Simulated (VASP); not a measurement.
# W (Im-3m) in VASP: a series of runs

W is run at these levels: PBE; tasks: single point.

All numbers are computed with VASP 6.6.1; they aren't measurements. Logs are shortened: lines on timing, memory, paths and dates and some standing lists are left out, and cuts for length are marked.

## Step 1: The cell of the first run

It takes space group Im-3m (No. 229, cubic). Conventional cell: a = 3.165 Å, b = 3.165 Å, c = 3.165 Å, α = 90.00°, β = 90.00°, γ = 90.00°. Within 3.6 Å of W (site symmetry m-3m) lie 14 W at 2.74 to 3.16 Å.

## Step 2: Single point, PBE

Input file INCAR:

```
PREC = Accurate ; ENCUT = 500
EDIFF = 1E-6 ; ISMEAR = 1
SIGMA = 0.1 ; LREAL = F
LASPH = T ; NELM = 120
ALGO = Normal ; ISIF = 2
LWAVE = F ; LCHARG = F
GGA = PE ; NBANDS = 13
GGA_COMPAT = F
```

Input file KPOINTS:

```
Automatic mesh
0
Gamma
  12 12 12
```

Input file POSCAR:

```
W
1.0
   -1.5823450000      1.5823450000      1.5823450000
    1.5823450000     -1.5823450000      1.5823450000
    1.5823450000      1.5823450000     -1.5823450000
W
1
Direct
    0.0000000000      0.0000000000      0.0000000000
```

Potentials or basis: VASP PAW PBE potentials, release 64 (W_sv).

On the command line:

```console
$ cat potpaw_PBE.64/W_sv/POTCAR > POTCAR
$ mpirun -np 1 vasp_std > vasp.out
```

OUTCAR:

```text
PREC = Accurate
   ENCUT = 500
   EDIFF = 1E-6
   ISMEAR = 1
   LREAL = F
   LASPH = T
   NELM = 120
   ISIF = 2
   GGA = PE

 ion  position               nearest neighbor table
   1  0.000  0.000  0.000-

  LATTYP: Found a body centered cubic cell.
 ALAT       =     3.1646900000

  Lattice vectors:

 A1 = (  -1.5823450000,   1.5823450000,   1.5823450000)
 A2 = (   1.5823450000,  -1.5823450000,   1.5823450000)
 A3 = (   1.5823450000,   1.5823450000,  -1.5823450000)

Analysis of symmetry for initial positions (statically):
=====================================================================
 Subroutine PRICEL returns:
 Original cell was already a primitive cell.

 Routine SETGRP: Setting up the symmetry group for a
 body centered cubic supercell.

 Subroutine GETGRP returns: Found 48 space group operations
 (whereof 48 operations were pure point group operations)
 out of a pool of 48 trial point group operations.

The static configuration has the point symmetry O_h .

Analysis of symmetry for dynamics (positions and initial velocities):
=====================================================================
 Subroutine PRICEL returns:
 Original cell was already a primitive cell.

 Routine SETGRP: Setting up the symmetry group for a
 body centered cubic supercell.

 Subroutine GETGRP returns: Found 48 space group operations
 (whereof 48 operations were pure point group operations)
 out of a pool of 48 trial point group operations.

The dynamic configuration has the point symmetry O_h .

 Subroutine INISYM returns: Found 48 space group operations
 (whereof 48 operations are pure point group operations),
 and found     1 'primitive' translations

----------------------------------------------------------------------------------------

                                     Primitive cell

  volume of cell :      15.8476

  direct lattice vectors                    reciprocal lattice vectors
    -1.582345000  1.582345000  1.582345000     0.000000000  0.315986716  0.315986716
     1.582345000 -1.582345000  1.582345000     0.315986716  0.000000000  0.315986716
     1.582345000  1.582345000 -1.582345000     0.315986716  0.315986716  0.000000000

  length of vectors
     2.740701935  2.740701935  2.740701935     0.446872699  0.446872699  0.446872699

  position of ions in fractional coordinates (direct lattice)
     0.000000000  0.000000000  0.000000000

[... 81 lines left out ...]
   ISIF   =      2    stress and relaxation
   ISYM   =      2    0-nonsym 1-usesym 2-fastsym
   POTIM  = 0.5000    time-step for ionic-motion
   TEBEG  =    0.0;   TEEND  =   0.0 temperature during run
   PSTRESS=    0.0 pullay stress
   NELECT =      14.0000    total number of electrons
   NUPDOWN=      -1.0000    fix difference up-down
   EMIN   =  10.00;   EMAX   =-10.00  energy-range for DOS
   EFERMI =   0.00;   METHOD = LEGACY
   ISMEAR =     1;   SIGMA  =   0.10  broadening in eV -4-tet -1-fermi 0-gaus
   EFERMI_NEDOS =   21; number of points for ismear=-14 and -15
   IALGO  =     38    algorithm
   IMIX   =      4    mixing-type and parameters
     AMIX     =   0.40;   BMIX     =  1.00
     AMIX_MAG =   1.60;   BMIX_MAG =  1.00
  volume/ion in A,a.u.               =      15.85       106.94
  Fermi-wavevector in a.u.,A,eV,Ry     =   1.570832  2.968442 33.572544  2.467512
  Thomas-Fermi vector in A             =   2.672506
   LORBIT       =      0    0 simple, 1 ext, 2 COOP (PROOUT), +10 PAW based schemes
   GGA     = PE    functional components
   LHFCALC =     F    Hartree Fock is set to
   AEXX    =    0.0000 exact exchange contribution
   IVDW    =     0    specifies the selected vdW correction
   LEPSILON=     F    determine dielectric tensor
   LRPA    =     F    only Hartree local field effects (RPA)
 non-spin polarized calculation
 Methfessel and Paxton  Order N= 1 SIGMA  =   0.10
  energy-cutoff  :      500.00
  volume of cell :       15.85
 maximum number of plane-waves:       420
   NGX =  9   NGY =  9   NGZ =  9

 number of electron      14.0000004 magnetization

 Free energy of the ion-electron system (eV)
  ---------------------------------------------------
  ext. energy  EPLUGINS =         0.00000000
  ---------------------------------------------------
  free energy    TOTEN  =       -12.94805629 eV

  energy without entropy =      -12.94727425  energy(sigma->0) =      -12.94779561

 E-fermi :  11.3443     XC(G=0): -13.6436

 val. band max:       11.3216860689   @ k =  -0.2500   0.3333   0.1667
 cond. band min:      11.3715147475   @ k =  -0.1667   0.1667   0.0833
 fundamental gap:      0.0498286787
 Fermi energy:        11.3443275488

 k-point     1 :       0.0000    0.0000    0.0000
  band No.  band energies     occupation
      1     -62.7444      2.00000
      2     -26.3050      2.00000
      3     -26.3050      2.00000
      4     -26.3050      2.00000
      5       1.8090      2.00000
      6      10.2147      2.00000
      7      10.2147      2.00000
      8      10.2147      2.00000
      9      13.7063      0.00000
     10      13.7063      0.00000
     11      25.9658      0.00000
     12      25.9658      0.00000
     13      25.9658      0.00000
[... 354 lines left out ...]
  band No.  band energies     occupation
      1     -62.6078      2.00000
      2     -27.5085      2.00000
      3     -26.7832      2.00000
      4     -26.3988      2.00000
      5       5.8333      2.00000
      6       7.8341      2.00000
      7      11.1711      2.03435
      8      13.8478      0.00000
      9      14.6197      0.00000
     10      18.8720      0.00000
     11      21.3803      0.00000
     12      23.6591      0.00000
     13      27.4867      0.00000

 [... further k-points ...]

------------------------ aborting loop because EDIFF is reached ----------------------------------------

  FORCE on cell =-STRESS in cart. coord.  units (eV):
  Direction    XX          YY          ZZ          XY          YZ          ZX
  --------------------------------------------------------------------------------------
  -------------------------------------------------------------------------------------
  Total        0.6448232      0.6448232      0.6448232      0.0000000      0.0000000      0.0000000
  in kB       65.1910108     65.1910108     65.1910108      0.0000000      0.0000000      0.0000000
  external PRESSURE =      65.1910108 kB  Pullay stress =       0.0000000 kB

 VOLUME and BASIS-vectors are now :
 -----------------------------------------------------------------------------
  energy-cutoff  :      500.00
  volume of cell :       15.85
      direct lattice vectors                 reciprocal lattice vectors
    -1.582345000  1.582345000  1.582345000     0.000000000  0.315986716  0.315986716
     1.582345000 -1.582345000  1.582345000     0.315986716  0.000000000  0.315986716
     1.582345000  1.582345000 -1.582345000     0.315986716  0.315986716  0.000000000

 POSITION                                       TOTAL-FORCE (eV/Angst)
 -----------------------------------------------------------------------------------
      0.00000      0.00000      0.00000         0.000000     -0.000000     -0.000000
 -----------------------------------------------------------------------------------
    total drift:                                0.000000     -0.000000      0.000000

  FREE ENERGIE OF THE ION-ELECTRON SYSTEM (eV)
  ---------------------------------------------------
  free  energy   TOTEN  =       -12.9480562850 eV

  energy  without entropy=      -12.9472742529  energy(sigma->0) =      -12.94779561
```

stdout:

```text
POSCAR found type information on POSCAR W
 POSCAR found :  1 types and       1 ions
 scaLAPACK will be used
 LDA part: xc-table for (Slater+PW92), standard interpolation
 POSCAR, INCAR and KPOINTS ok, starting setup
 FFT: planning ... GRIDC
 FFT: planning ... GRID_SOFT
 FFT: planning ... GRID
 WAVECAR not read
 entering main loop
```

It took 16 s on 1 thread of Intel Xeon 8259CL, shared host; peak memory 0.13 GiB.

Results:

| Property | Result |
| --- | --- |
| Free energy | -12.9481 eV |
| Pressure | 6.5 GPa |
| Band gap on the k mesh | zero (bands 7 and 8 overlap by 6.40 eV) |

Levels at points of the mesh, in eV from the Fermi level:
```csv
k point,band 3,band 4,band 5,band 6,band 7,band 8,band 9,band 10,band 11,band 12
"(0.00, 0.00, 0.00)",-37.65,-37.65,-9.54,-1.13,-1.13,-1.13,2.36,2.36,14.62,14.62
"(0.50, 0.00, 0.00)",-38.07,-37.66,-6.18,-3.47,0.78,2.26,3.23,6.25,11.19,11.59
"(0.50, 0.50, 0.50)",-38.55,-38.55,-5.73,-5.73,5.27,5.27,5.27,8.35,8.35,8.35
```

Caveat: the cell stands under pressure; spin-orbit coupling is left out, which moves the levels of the heavy elements.

## Step 3: Single point, PBE

This run uses another cell than the first one, of 16.48 Å³/atom.

Input file INCAR:

```
SYSTEM = W
PREC = Accurate
ENCUT = 500
EDIFF = 1E-6
ISMEAR = 1
SIGMA = 0.1
LREAL = .False.
LASPH = .True.
NELM = 120
ALGO = Normal
ISIF = 2
LWAVE = .False.
LCHARG = .False.
GGA = PE
NBANDS = 13
GGA_COMPAT = .False.
```

Input file KPOINTS:

```
regular mesh
0
Gamma
  12 12 12
  0 0 0
```

Input file POSCAR:

```
W
1.0
   -1.6031677168      1.6031677168      1.6031677168
    1.6031677168     -1.6031677168      1.6031677168
    1.6031677168      1.6031677168     -1.6031677168
W
1
Direct
    0.0000000000      0.0000000000      0.0000000000
```

Potentials or basis: VASP PAW PBE potentials, release 64 (W_sv).

On the command line:

```console
$ cat potpaw_PBE.64/W_sv/POTCAR > POTCAR
$ mpirun -np 1 vasp_std > vasp.out
```

Run time: 14 s. Hardware: 1 thread of Intel Xeon 8259CL, shared host; peak memory 0.13 GiB.

It converged, with:

| Quantity | Value |
| --- | --- |
| Free energy | -12.9500 eV |
| Pressure | -5.4 GPa |
| Band gap on the k mesh | zero (bands 7 and 8 overlap by 6.05 eV) |

Levels at points of the mesh, in eV from the Fermi level:
| k point | band 5 | band 6 | band 7 | band 8 | band 9 | band 10 |
| --- | --- | --- | --- | --- | --- | --- |
| (0.00, 0.00, 0.00) | -9.29 | -1.05 | -1.05 | -1.05 | 2.29 | 2.29 |
| (0.50, 0.00, 0.00) | -5.90 | -3.26 | 0.68 | 2.16 | 3.09 | 5.92 |
| (0.50, 0.50, 0.50) | -5.40 | -5.40 | 5.00 | 5.00 | 5.00 | 8.07 |

Caveat: the cell stands under tension; spin-orbit coupling is left out, which moves the levels of the heavy elements.

## Step 4: Single point, PBE

This run uses another cell than the first one, of 17.12 Å³/atom.

Input file INCAR:

```
SYSTEM = W
  PREC = Accurate
  ENCUT = 500
  EDIFF = 1E-6
  ISMEAR = 1
  SIGMA = 0.1
  LREAL = .FALSE.
  LASPH = .TRUE.
  NELM = 120
  ALGO = Normal
  ISIF = 2
  LWAVE = .FALSE.
  LCHARG = .FALSE.
  GGA = PE
  NBANDS = 13
  GGA_COMPAT = .FALSE.
```

Input file KPOINTS:

```
Automatic mesh
0
G
  12 12 12
  0 0 0
```

Input file POSCAR:

```
W
1.0
   -1.6234631336      1.6234631336      1.6234631336
    1.6234631336     -1.6234631336      1.6234631336
    1.6234631336      1.6234631336     -1.6234631336
W
1
Direct
    0.0000000000      0.0000000000      0.0000000000
```

On the command line:

```console
$ cat potpaw_PBE.64/W_sv/POTCAR > POTCAR
$ mpirun -np 1 vasp_std > vasp.out
```

It took 17 s on 1 thread of Intel Xeon 8259CL, shared host; peak memory 0.15 GiB.

It converged, with:

```yaml
Free_energy: -12.9090 eV
Pressure: -15.3 GPa
Band_gap_on_the_k_mesh: zero (bands 7 and 8 overlap by 5.74 eV)
```

Levels at points of the mesh, in eV from the Fermi level:
| k point | band 5 | band 6 | band 7 | band 8 | band 9 | band 10 |
| --- | --- | --- | --- | --- | --- | --- |
| (0.00, 0.00, 0.00) | -9.08 | -1.00 | -1.00 | -1.00 | 2.19 | 2.19 |
| (0.50, 0.00, 0.00) | -5.67 | -3.10 | 0.57 | 2.05 | 2.93 | 5.60 |
| (0.50, 0.50, 0.50) | -5.13 | -5.13 | 4.74 | 4.74 | 4.74 | 7.78 |

Caveat: the cell stands under tension; spin-orbit coupling is left out, which moves the levels of the heavy elements.

## Step 5: The runs side by side

```tsv
cell	gap on the mesh (eV)	pressure (GPa)
a = 2.741 Å, angles 109.5°, 1 atom	none	6.5
a = 2.777 Å, angles 109.5°, 1 atom	none	-5.4
a = 2.812 Å, angles 109.5°, 1 atom	none	-15.3
```

Alike in all rows: task single point; level PBE; potentials or basis VASP PAW PBE potentials, release 64 (W_sv); no spin polarisation; k mesh 12 × 12 × 12; cutoff (eV) 500; smearing methfessel-paxton 0.1 eV.

Caveats: spin-orbit coupling is left out, which moves the levels of the heavy elements; the cell stands under tension (at least some runs); the cell stands under pressure (at least some runs).

Total energies depend on the potentials used, so only differences within one code and one set of settings carry meaning.

The gap in the log of VASP goes by the Fermi energy; the results here count the filled bands.